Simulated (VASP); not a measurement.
# Be in VASP: notebook, part 2 of 2

VASP 6.6.1.

### 3 Single point, PBE

INCAR reads:

```
ALGO = Fast
EDIFF = 1E-6
ENCUT = 520
GGA = PE
ISIF = 2
ISMEAR = 0
LASPH = T
LCHARG = F
LREAL = F
LWAVE = F
NBANDS = 18
NELM = 80
PREC = Accurate
SIGMA = 0.1
```

KPOINTS reads:

```
k-points
0
Gamma
  12 12 12
```

POSCAR reads:

```
Be
1.0
    3.0003643729      1.7322611617      2.1020825780
   -3.0003643729      1.7322611617      2.1020825780
    0.0000000000     -3.4645223734      2.1020825368
Be
8
Direct
    0.8074666587      0.1925333413      0.5000000000
    0.6955903690      0.3044096310      0.0000000000
    0.2539251852      0.2539251852      0.2539251852
    0.1925333413      0.5000000000      0.8074666587
    0.5000000000      0.8074666587      0.1925333413
    0.7460748148      0.7460748148      0.7460748148
    0.0000000000      0.6955903690      0.3044096310
    0.3044096310      0.0000000000      0.6955903690
```

Potentials or basis: VASP PAW PBE potentials, release 64 (Be).

Command:

```console
> cat potpaw_PBE.64/Be/POTCAR > POTCAR
> mpirun -np 1 vasp_std > vasp.out
```

OUTCAR:

```text
EDIFF = 1E-6
   ENCUT = 520
   GGA = PE
   ISIF = 2
   ISMEAR = 0
   LASPH = T
   LREAL = F
   NELM = 80
   PREC = Accurate

 ion  position               nearest neighbor table
   1  0.807  0.193  0.500-   4 2.12   5 2.12   2 2.13   2 2.13   6 2.15   3 2.15   8 2.33   7 2.33
                             7 2.35   8 2.35
   2  0.696  0.304  0.000-   7 2.12   8 2.12   1 2.13   1 2.13   6 2.15   3 2.15   4 2.33   5 2.33
                             5 2.35   4 2.35
   3  0.254  0.254  0.254-   7 2.15   2 2.15   8 2.15   5 2.15   1 2.15   4 2.15
   4  0.193  0.500  0.807-   1 2.12   5 2.12   8 2.13   8 2.13   6 2.15   3 2.15   2 2.33   7 2.33
                             2 2.35   7 2.35
   5  0.500  0.807  0.193-   1 2.12   4 2.12   7 2.13   7 2.13   3 2.15   6 2.15   2 2.33   8 2.33
                             2 2.35   8 2.35
   6  0.746  0.746  0.746-   8 2.15   2 2.15   7 2.15   4 2.15   1 2.15   5 2.15
   7  0.000  0.696  0.304-   2 2.12   8 2.12   5 2.13   5 2.13   3 2.15   6 2.15   1 2.33   4 2.33
                             1 2.35   4 2.35
   8  0.304  0.000  0.696-   2 2.12   7 2.12   4 2.13   4 2.13   6 2.15   3 2.15   1 2.33   5 2.33
                             1 2.35   5 2.35

  LATTYP: Found a trigonal (rhomboedric) cell.
 ALAT       =     4.0523655150
 COS(alpha) =    -0.0963791644

  Lattice vectors:
[... 197 lines left out ...]
 Fermi energy:         6.4294418720

 k-point     1 :       0.0000    0.0000    0.0000
  band No.  band energies     occupation
      1      -4.4284      2.00000
      2       1.4057      2.00000
      3       1.4057      2.00000
      4       2.7096      2.00000
      5       3.0535      2.00000
      6       3.0535      2.00000
[... 481 lines left out ...]
      5       2.9893      2.00000
      6       3.5686      2.00000
[... 10 lines left out ...]
     17      14.6075      0.00000
     18      15.2200      0.00000

 [... further k-points ...]
[... 5 lines left out ...]
  --------------------------------------------------------------------------------------
  -------------------------------------------------------------------------------------
  Total        0.0686836      0.0686836      0.0481974      0.0000000      0.0000000     -0.0000000
  in kB        1.6787092      1.6787092      1.1780017      0.0000000      0.0000000     -0.0000000
  external PRESSURE =       1.5118067 kB  Pullay stress =       0.0000000 kB

 VOLUME and BASIS-vectors are now :
 -----------------------------------------------------------------------------
  energy-cutoff  :      520.00
  volume of cell :       65.55
      direct lattice vectors                 reciprocal lattice vectors
     3.000364373  1.732261162  2.102082578     0.166646426  0.096213358  0.158572903
    -3.000364373  1.732261162  2.102082578    -0.166646426  0.096213358  0.158572903
     0.000000000 -3.464522373  2.102082537     0.000000000 -0.192426719  0.158572901

 POSITION                                       TOTAL-FORCE (eV/Angst)
 -----------------------------------------------------------------------------------
      1.84502     -0.00000      3.15312        -0.002655     -0.000000      0.000000
      1.17368      1.73226      2.10208        -0.001299      0.000000     -0.000000
      0.00000     -0.00000      1.60132         0.000000      0.000000     -0.002379
     -0.92251     -1.59784      3.15312         0.001328      0.002299      0.000000
     -0.92251      1.59784      3.15312         0.001328     -0.002299     -0.000000
      0.00000     -0.00000      4.70493         0.000000     -0.000000      0.002379
     -2.08702      0.15031      2.10208         0.000650     -0.001125     -0.000000
      0.91334     -1.88257      2.10208         0.000650      0.001125      0.000000
 -----------------------------------------------------------------------------------
    total drift:                               -0.000000     -0.000000     -0.000000

  FREE ENERGIE OF THE ION-ELECTRON SYSTEM (eV)
  ---------------------------------------------------
  free  energy   TOTEN  =       -29.8103897814 eV

  energy  without entropy=      -29.8070456372  energy(sigma->0) =      -29.80871771
```

stdout:

```text
POSCAR found type information on POSCAR Be
 POSCAR found :  1 types and       8 ions
 scaLAPACK will be used
 LDA part: xc-table for (Slater+PW92), standard interpolation
 POSCAR, INCAR and KPOINTS ok, starting setup
 FFT: planning ... GRIDC
 FFT: planning ... GRID_SOFT
 FFT: planning ... GRID
 WAVECAR not read
 entering main loop
```

It took 4.8 min on 1 thread of Intel Xeon 8259CL, shared host; peak memory 0.28 GiB.

Results:

```
Free energy            : -29.8104 eV
Pressure               : 0.2 GPa
Band gap on the k mesh : zero (bands 8 and 9 overlap by 3.12 eV)
```

Forces in eV/Å, atoms in the order of the input:
```
Be  -0.003  0.000  0.000
Be  -0.001  0.000  0.000
Be   0.000  0.000 -0.002
Be   0.001  0.002  0.000
Be   0.001 -0.002  0.000
Be   0.000  0.000  0.002
Be   0.001 -0.001  0.000
Be   0.001  0.001  0.000
```

Levels at points of the mesh, in eV from the Fermi level:
```tsv
k point	band 5	band 6	band 7	band 8	band 9	band 10	band 11	band 12
(0.00, 0.00, 0.00)	-3.38	-3.38	-3.12	0.37	0.37	0.78	0.78	4.58
(0.50, 0.00, 0.00)	-2.98	-2.92	-2.46	-2.44	0.81	0.89	4.23	4.24
(0.50, 0.50, 0.00)	-3.42	-2.02	-1.44	-1.08	0.73	1.62	2.05	3.96
(0.50, 0.50, 0.50)	-5.86	-5.84	-4.58	-4.54	7.16	7.16	7.20	7.20
```

### 4 Relaxation of cell and atoms, PBE

INCAR reads:

```
SYSTEM = Be
PREC = Accurate ; ENCUT = 600
EDIFF = 1E-6 ; ISMEAR = 0
SIGMA = 0.1 ; LREAL = .FALSE.
LASPH = .TRUE. ; NELM = 80
ALGO = Fast ; ISIF = 3
LWAVE = .FALSE. ; LCHARG = .FALSE.
GGA = PE ; IBRION = 2
NSW = 100 ; EDIFFG = -0.01
```

KPOINTS reads:

```
Automatic mesh
0
G
  12 12 12
  0 0 0
```

POSCAR reads:

```
Be
1.0
    2.9995170000      1.7317719000      2.1031720000
   -2.9995170000      1.7317719000      2.1031720000
    0.0000000000     -3.4635439000      2.1031720000
Be
8
Direct
    0.8074740000      0.1925260000      0.5000000000
    0.6956660000      0.3043340000      0.0000000000
    0.2540050000      0.2540050000      0.2540050000
    0.1925260000      0.5000000000      0.8074740000
    0.5000000000      0.8074740000      0.1925260000
    0.7459950000      0.7459950000      0.7459950000
    0.0000000000      0.6956660000      0.3043340000
    0.3043340000      0.0000000000      0.6956660000
```

Command:

```console
> cat potpaw_PBE.64/Be/POTCAR > POTCAR
> mpirun -np 1 vasp_std > vasp.out
```

Wall time 4 min (1 thread of Intel Xeon 8259CL, shared host); peak memory 0.29 GiB.

It converged, with:

```
Free energy                           : -29.8105 eV
Relaxed volume                        : 8.20 Å³/atom
Relaxed cell                          : a = 4.054 Å, b = 4.054 Å, c = 4.054 Å, α = 95.53°, β = 95.53°, γ = 95.53°
Space group after relaxing (to 0.1 Å) : R-3c (No. 167)
Energy gained by relaxing             : 0.0 meV/atom
Ionic steps                           : 2
Pressure after relaxing               : 0.0 GPa
Largest force after relaxing          : 0.003 eV/Å
Band gap on the k mesh                : zero (bands 8 and 9 overlap by 3.11 eV)
```

Forces on the atoms (eV/Å):
```
Be  -0.001  0.000  0.000
Be  -0.003  0.000  0.000
Be   0.000  0.000 -0.003
Be   0.000  0.000  0.000
Be   0.000  0.000  0.000
Be   0.000  0.000  0.003
Be   0.002 -0.003  0.000
Be   0.002  0.003  0.000
```

Final structure:
```yaml
crystal:
  lattice:
    - [3.00139, 1.73285, 2.10302]
    - [-3.00139, 1.73285, 2.10302]
    - [0.00000, -3.46570, 2.10302]
  atoms:
    - { symbol: Be, position: [0.80744, 0.19256, 0.50000] }
    - { symbol: Be, position: [0.69566, 0.30434, 0.00000] }
    - { symbol: Be, position: [0.25399, 0.25399, 0.25399] }
    - { symbol: Be, position: [0.19256, 0.50000, 0.80744] }
    - { symbol: Be, position: [0.50000, 0.80744, 0.19256] }
    - { symbol: Be, position: [0.74601, 0.74601, 0.74601] }
    - { symbol: Be, position: [0.00000, 0.69566, 0.30434] }
    - { symbol: Be, position: [0.30434, 0.00000, 0.69566] }
```

Levels at points of the mesh, in eV from the Fermi level:
```tsv
k point	band 4	band 5	band 6	band 7	band 8	band 9	band 10	band 11	band 12	band 13
(0.00, 0.00, 0.00)	-3.72	-3.37	-3.37	-3.12	0.37	0.37	0.78	0.78	4.57	6.03
(0.50, 0.00, 0.00)	-3.67	-2.97	-2.92	-2.46	-2.43	0.80	0.88	4.23	4.23	5.02
(0.50, 0.50, 0.00)	-7.02	-3.42	-2.02	-1.44	-1.07	0.73	1.61	2.05	3.96	6.43
(0.50, 0.50, 0.50)	-6.16	-5.86	-5.84	-4.58	-4.54	7.16	7.16	7.19	7.19	7.60
```

### 5 Overview

```tsv
task	cell	k mesh	cutoff (eV)	smearing	gap on the mesh (eV)	pressure (GPa)
single point	a = 4.052 Å, angles 95.5°, 8 atoms, atomic positions A	6 × 6 × 6	520	gaussian 0.2 eV	none	0.1
single point	a = 4.052 Å, angles 95.5°, 8 atoms, atomic positions B	12 × 12 × 12	520	gaussian 0.1 eV	none	0.2
relaxation of cell and atoms	relaxed from a = 4.052 Å, angles 95.5°, 8 atoms, atomic positions B	12 × 12 × 12	600	gaussian 0.1 eV	none	0.0
```

Alike in all rows: level PBE; potentials or basis VASP PAW PBE potentials, release 64 (Be); no spin polarisation.

Total energies depend on the potentials used, so only differences within one code and one set of settings carry meaning.
